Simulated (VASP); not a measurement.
# C (Fd-3m) in VASP: further runs, part 2 of 3

VASP 6.6.1.

**3. Electric field gradients, PBEsol**

INCAR

```
  ALGO = Normal
  EDIFF = 1E-8
  ENCUT = 910
  GGA = PS
  GGA_COMPAT = F
  ISIF = 2
  ISMEAR = -1
  LASPH = T
  LCHARG = F
  LEFG = T
  LREAL = F
  LWAVE = F
  NBANDS = 11
  NELM = 120
  PREC = Accurate
  SIGMA = 0.05
```

KPOINTS

```
k-points
0
Gamma
  13 13 13
```

POSCAR

```
C
1.0
    0.0000000000      1.7857835700      1.7857835700
    1.7857835700      0.0000000000      1.7857835700
    1.7857835700      1.7857835700      0.0000000000
C
2
Direct
    0.0000000000      0.0000000000      0.0000000000
    0.2500000000      0.2500000000      0.2500000000
```

Potentials or basis: VASP PAW PBE potentials, release 64 (C_h).

On the command line:

```
> cat potpaw_PBE.64/C_h/POTCAR > POTCAR
> mpirun -np 1 vasp_std > vasp.out
```

OUTCAR:

```text
EDIFF = 1E-8
   ENCUT = 910
   GGA = PS
   ISIF = 2
   ISMEAR = -1
   LASPH = T
   LREAL = F
   NELM = 120
   PREC = Accurate

 ion  position               nearest neighbor table
   1  0.000  0.000  0.000-
   2  0.250  0.250  0.250-

  LATTYP: Found a face centered cubic cell.
 ALAT       =     3.5715671400

  Lattice vectors:

 A1 = (   0.0000000000,   1.7857835700,   1.7857835700)
 A2 = (   1.7857835700,   0.0000000000,   1.7857835700)
 A3 = (   1.7857835700,   1.7857835700,   0.0000000000)

Analysis of symmetry for initial positions (statically):
=====================================================================
 Subroutine PRICEL returns:
 Original cell was already a primitive cell.

 Routine SETGRP: Setting up the symmetry group for a
 face centered cubic supercell.

 Subroutine GETGRP returns: Found 48 space group operations
 (whereof 24 operations were pure point group operations)
 out of a pool of 48 trial point group operations.

The static configuration has the point symmetry T_d .
 The point group associated with its full space group is O_h .

Analysis of symmetry for dynamics (positions and initial velocities):
=====================================================================
 Subroutine PRICEL returns:
 Original cell was already a primitive cell.

 Routine SETGRP: Setting up the symmetry group for a
 face centered cubic supercell.

 Subroutine GETGRP returns: Found 48 space group operations
 (whereof 24 operations were pure point group operations)
 out of a pool of 48 trial point group operations.

The dynamic configuration has the point symmetry T_d .
 The point group associated with its full space group is O_h .

 Subroutine INISYM returns: Found 48 space group operations
 (whereof 24 operations are pure point group operations),
 and found     1 'primitive' translations

----------------------------------------------------------------------------------------

                                     Primitive cell

  volume of cell :      11.3898

  direct lattice vectors                    reciprocal lattice vectors
     0.000000000  1.785783570  1.785783570    -0.279989137  0.279989137  0.279989137
     1.785783570  0.000000000  1.785783570     0.279989137 -0.279989137  0.279989137
     1.785783570  1.785783570  0.000000000     0.279989137  0.279989137 -0.279989137

  length of vectors
     2.525479344  2.525479344  2.525479344     0.484955410  0.484955410  0.484955410

  position of ions in fractional coordinates (direct lattice)
     0.000000000  0.000000000  0.000000000
     0.250000000  0.250000000  0.250000000

  ion indices of the primitive-cell ions
   primitive index   ion index
                 1           1
                 2           2

----------------------------------------------------------------------------------------

 KPOINTS: k-points

Automatic generation of k-mesh.
 Grid dimensions read from file:
 generate k-points for:   13   13   13

 Generating k-lattice:

  Cartesian coordinates                     Fractional coordinates (reciprocal lattice)
[... 78 lines left out ...]
   IMIX   =      4    mixing-type and parameters
     AMIX     =   0.40;   BMIX     =  1.00
     AMIX_MAG =   1.60;   BMIX_MAG =  1.00
  volume/ion in A,a.u.               =       5.69        38.43
  Fermi-wavevector in a.u.,A,eV,Ry     =   1.455233  2.749992 28.813118  2.117704
  Thomas-Fermi vector in A             =   2.572292
   LORBIT       =      0    0 simple, 1 ext, 2 COOP (PROOUT), +10 PAW based schemes
   GGA     = PS    functional components
   LHFCALC =     F    Hartree Fock is set to
   AEXX    =    0.0000 exact exchange contribution
   IVDW    =     0    specifies the selected vdW correction
   LEPSILON=     F    determine dielectric tensor
   LRPA    =     F    only Hartree local field effects (RPA)
 non-spin polarized calculation
  energy-cutoff  :      910.00
  volume of cell :       11.39
 maximum number of plane-waves:       725
 NGX is ok and might be reduce to    28
   NGX = 13   NGY = 13   NGZ = 13

 number of electron       8.0000000 magnetization

 Free energy of the ion-electron system (eV)
  ---------------------------------------------------
  ext. energy  EPLUGINS =         0.00000000
  ---------------------------------------------------
  free energy    TOTEN  =       -19.27328927 eV

  energy without entropy =      -19.27328927  energy(sigma->0) =      -19.27328927

 E-fermi :  11.7527     XC(G=0): -13.5528

 val. band max:       10.8555320027   @ k =   0.0000   0.0000   0.0000
 cond. band min:      14.8629545578   @ k =   0.3846   0.3846   0.0000
 fundamental gap:      4.0074225551
 Fermi energy:        11.7526547221

 k-point     1 :       0.0000    0.0000    0.0000
  band No.  band energies     occupation
      1     -10.6089      2.00000
      2      10.8555      2.00000
      3      10.8555      2.00000
      4      10.8555      2.00000
      5      16.3892      0.00000
      6      16.3892      0.00000
      7      16.3892      0.00000
      8      24.1386      0.00000
      9      29.7661      0.00000
     10      37.2467      0.00000
     11      37.2467      0.00000
[... 309 lines left out ...]
 k-point    24 :       0.4615    0.1538    0.0000
  band No.  band energies     occupation
      1      -5.5873      2.00000
      2      -0.3983      2.00000
      3       6.4222      2.00000
      4       6.9478      2.00000
      5      17.8197      0.00000
      6      21.3579      0.00000
      7      21.6808      0.00000
      8      24.6026      0.00000
      9      31.1753      0.00000
     10      33.9278      0.00000
     11      37.6878      0.00000

 [... further k-points ...]

------------------------ aborting loop because EDIFF is reached ----------------------------------------

  FORCE on cell =-STRESS in cart. coord.  units (eV):
  Direction    XX          YY          ZZ          XY          YZ          ZX
  --------------------------------------------------------------------------------------
  -------------------------------------------------------------------------------------
  Total       -0.4667933     -0.4667933     -0.4667933      0.0000000     -0.0000000      0.0000000
  in kB      -65.6626972    -65.6626972    -65.6626972      0.0000000     -0.0000000      0.0000000
  external PRESSURE =     -65.6626972 kB  Pullay stress =       0.0000000 kB

 VOLUME and BASIS-vectors are now :
 -----------------------------------------------------------------------------
  energy-cutoff  :      910.00
  volume of cell :       11.39
      direct lattice vectors                 reciprocal lattice vectors
     0.000000000  1.785783570  1.785783570    -0.279989137  0.279989137  0.279989137
     1.785783570  0.000000000  1.785783570     0.279989137 -0.279989137  0.279989137
     1.785783570  1.785783570  0.000000000     0.279989137  0.279989137 -0.279989137

 POSITION                                       TOTAL-FORCE (eV/Angst)
 -----------------------------------------------------------------------------------
      0.00000      0.00000      0.00000        -0.000000     -0.000000     -0.000000
      0.89289      0.89289      0.89289         0.000000      0.000000      0.000000
 -----------------------------------------------------------------------------------
    total drift:                                0.000000      0.000000      0.000000

  FREE ENERGIE OF THE ION-ELECTRON SYSTEM (eV)
  ---------------------------------------------------
  free  energy   TOTEN  =       -19.2732892651 eV

  energy  without entropy=      -19.2732892650  energy(sigma->0) =      -19.27328927

 Electric field gradients (V/A^2)
---------------------------------------------------------------------
 ion       V_xx      V_yy      V_zz      V_xy      V_xz      V_yz
---------------------------------------------------------------------
   1      -0.000     0.000    -0.000    -0.000    -0.000    -0.000
   2      -0.000     0.000    -0.000    -0.000    -0.000    -0.000
---------------------------------------------------------------------

 Electric field gradients after diagonalization (V/A^2)
 (convention: |V_zz| > |V_xx| > |V_yy|)
----------------------------------------------------------------------
 ion       V_xx      V_yy      V_zz     asymmetry (V_yy - V_xx)/ V_zz
----------------------------------------------------------------------
   1       0.000     0.000    -0.000       0.000
   2       0.000     0.000    -0.000       0.000
----------------------------------------------------------------------

           NMR quadrupolar parameters

 Cq : quadrupolar parameter    Cq=e*Q*V_zz/h
 eta: asymmetry parameters     (V_yy - V_xx)/ V_zz
 Q  : nuclear electric quadrupole moment in mb (millibarn)
----------------------------------------------------------------------
 ion       Cq(MHz)       eta       Q (mb)
----------------------------------------------------------------------
   1      -0.000       0.000       1.000
   2      -0.000       0.000       1.000
----------------------------------------------------------------------
```

stdout:

```text
POSCAR found type information on POSCAR C
 POSCAR found :  1 types and       2 ions
 scaLAPACK will be used
 -----------------------------------------------------------------------------
|                                                                             |
|                                                                             |
|     You enforced a specific xc type in the INCAR file but a different       |
|     I HOPE YOU KNOW WHAT YOU ARE DOING!                                     |
|                                                                             |
 -----------------------------------------------------------------------------

 LDA part: xc-table for (Slater+PW92), standard interpolation
 POSCAR, INCAR and KPOINTS ok, starting setup
 FFT: planning ... GRIDC
 FFT: planning ... GRID_SOFT
 FFT: planning ... GRID
 WAVECAR not read
 entering main loop
ion   1

ion   2
```

Run time: 12 s. Hardware: 1 thread of AMD EPYC 9R45 (Zen 5), shared host; peak memory 0.12 GiB.

Results:

| Item | Value |
| --- | --- |
| Free energy | -19.2733 eV |
| Pressure | -6.6 GPa |
| Band gap on the k mesh | 4.01 eV, indirect (least direct gap 5.53 eV) |

Caveat: the cutoff is under 1.25 times the usual one of these potentials, so pressure, stress and relaxed cells hold a basis-set (Pulay) error; without QUAD_EFG the Cq values of the log hold for a quadrupole moment of 1 mb, not for the nuclei; the PAW data sets were made with another functional, which shifts forces and pressure a little.

**4. Electric field gradients, PBE (volume scaled by 0.97)**

INCAR

```
PREC     = Accurate       # precision mode
ENCUT    = 520            # plane-wave cutoff, eV
EDIFF    = 1E-8           # SCF threshold, eV
ISMEAR   = -1             # smearing method
SIGMA    = 0.05           # smearing width, eV
LREAL    = F              # projectors in reciprocal space
LASPH    = T              # aspherical terms in the spheres
NELM     = 120            # most SCF steps
ALGO     = Normal         # electronic algorithm
ISIF     = 2              # what is computed and relaxed
LWAVE    = F              # write WAVECAR
LCHARG   = F              # write CHGCAR
GGA      = PE             # functional
LEFG     = T            
NBANDS   = 11             # bands
GGA_COMPAT= F
```

KPOINTS

```
Automatic mesh
0
Gamma
  13 13 13
```

POSCAR

```
C
1.0
    0.0000000000      1.7677441189      1.7677441189
    1.7677441189      0.0000000000      1.7677441189
    1.7677441189      1.7677441189      0.0000000000
C
2
Direct
    0.0000000000      0.0000000000      0.0000000000
    0.2500000000      0.2500000000      0.2500000000
```

Potentials or basis: VASP PAW PBE potentials, release 64 (C).

On the command line:

```
> cat potpaw_PBE.64/C/POTCAR > POTCAR
> mpirun -np 1 vasp_std > vasp.out
```

OUTCAR:

```text
PREC = Accurate
   ENCUT = 520
   EDIFF = 1E-8
   ISMEAR = -1
   LREAL = F
   LASPH = T
   NELM = 120
   ISIF = 2
   GGA = PE

 ion  position               nearest neighbor table
   1  0.000  0.000  0.000-   2 1.53   2 1.53   2 1.53   2 1.53
   2  0.250  0.250  0.250-   1 1.53   1 1.53   1 1.53   1 1.53

  LATTYP: Found a face centered cubic cell.
 ALAT       =     3.5354882378

  Lattice vectors:

 A1 = (   0.0000000000,   1.7677441189,   1.7677441189)
 A2 = (   1.7677441189,   0.0000000000,   1.7677441189)
 A3 = (   1.7677441189,   1.7677441189,   0.0000000000)

[... 548 lines left out ...]
  free  energy   TOTEN  =       -18.1691714010 eV

  energy  without entropy=      -18.1691714010  energy(sigma->0) =      -18.16917140

 Electric field gradients (V/A^2)
---------------------------------------------------------------------
 ion       V_xx      V_yy      V_zz      V_xy      V_xz      V_yz
---------------------------------------------------------------------
   1       0.000    -0.000     0.000    -0.000    -0.000    -0.000
   2      -0.000    -0.000     0.000    -0.000    -0.000    -0.000
---------------------------------------------------------------------

 Electric field gradients after diagonalization (V/A^2)
 (convention: |V_zz| > |V_xx| > |V_yy|)
----------------------------------------------------------------------
 ion       V_xx      V_yy      V_zz     asymmetry (V_yy - V_xx)/ V_zz
----------------------------------------------------------------------
   1       0.000     0.000    -0.000       0.000
   2       0.000     0.000    -0.000       0.000
----------------------------------------------------------------------

           NMR quadrupolar parameters

 Cq : quadrupolar parameter    Cq=e*Q*V_zz/h
 eta: asymmetry parameters     (V_yy - V_xx)/ V_zz
 Q  : nuclear electric quadrupole moment in mb (millibarn)
----------------------------------------------------------------------
 ion       Cq(MHz)       eta       Q (mb)
----------------------------------------------------------------------
   1      -0.000       0.000       1.000
   2      -0.000       0.000       1.000
----------------------------------------------------------------------
```

OSZICAR:

```text
N       E                     dE             d eps       ncg     rms          rms(c)
DAV:   1     0.648474813161E+00    0.64847E+00   -0.48359E+03  1888   0.721E+02
DAV:   2    -0.184699583125E+02   -0.19118E+02   -0.18205E+02  2470   0.124E+02
DAV:   3    -0.188598324050E+02   -0.38987E+00   -0.38879E+00  2181   0.137E+01
DAV:   4    -0.188604544286E+02   -0.62202E-03   -0.62201E-03  1985   0.676E-01
DAV:   5    -0.188604551262E+02   -0.69764E-06   -0.69761E-06  2139   0.215E-02    0.575E+00
DAV:   6    -0.183417091456E+02    0.51875E+00   -0.27087E-01  1887   0.369E+00    0.344E+00
DAV:   7    -0.181672279436E+02    0.17448E+00   -0.32908E-01  2010   0.411E+00    0.802E-01
DAV:   8    -0.181691121967E+02   -0.18843E-02   -0.90562E-03  1944   0.717E-01    0.445E-02
DAV:   9    -0.181691506118E+02   -0.38415E-04   -0.61564E-05  2191   0.632E-02    0.251E-02
DAV:  10    -0.181691713611E+02   -0.20749E-04   -0.15126E-05  1977   0.345E-02    0.538E-03
DAV:  11    -0.181691714478E+02   -0.86660E-07   -0.25558E-07  2290   0.460E-03    0.507E-04
DAV:  12    -0.181691714080E+02    0.39740E-07   -0.16389E-08  1983   0.127E-03    0.283E-04
DAV:  13    -0.181691714010E+02    0.70363E-08   -0.68889E-10  1038   0.214E-04
   1 F= -.18169171E+02 E0= -.18169171E+02  d E =-.325108E-10
```

stdout:

```text
POSCAR found type information on POSCAR C
 POSCAR found :  1 types and       2 ions
 scaLAPACK will be used
 LDA part: xc-table for (Slater+PW92), standard interpolation
 POSCAR, INCAR and KPOINTS ok, starting setup
 FFT: planning ... GRIDC
 FFT: planning ... GRID_SOFT
 FFT: planning ... GRID
 WAVECAR not read
 entering main loop
ion   1

ion   2
```

Wall time 10 s (1 thread of Intel Xeon 6975P-C, shared host); peak memory 0.12 GiB.

What came out:

```yaml
Free_energy: -18.1692 eV
Pressure: 14.7 GPa
Band_gap_on_the_k_mesh: 4.20 eV, indirect (least direct gap 5.66 eV)
```

Caveat: without QUAD_EFG the Cq values of the log hold for a quadrupole moment of 1 mb, not for the nuclei.

(Continued in part 3 of 3.)
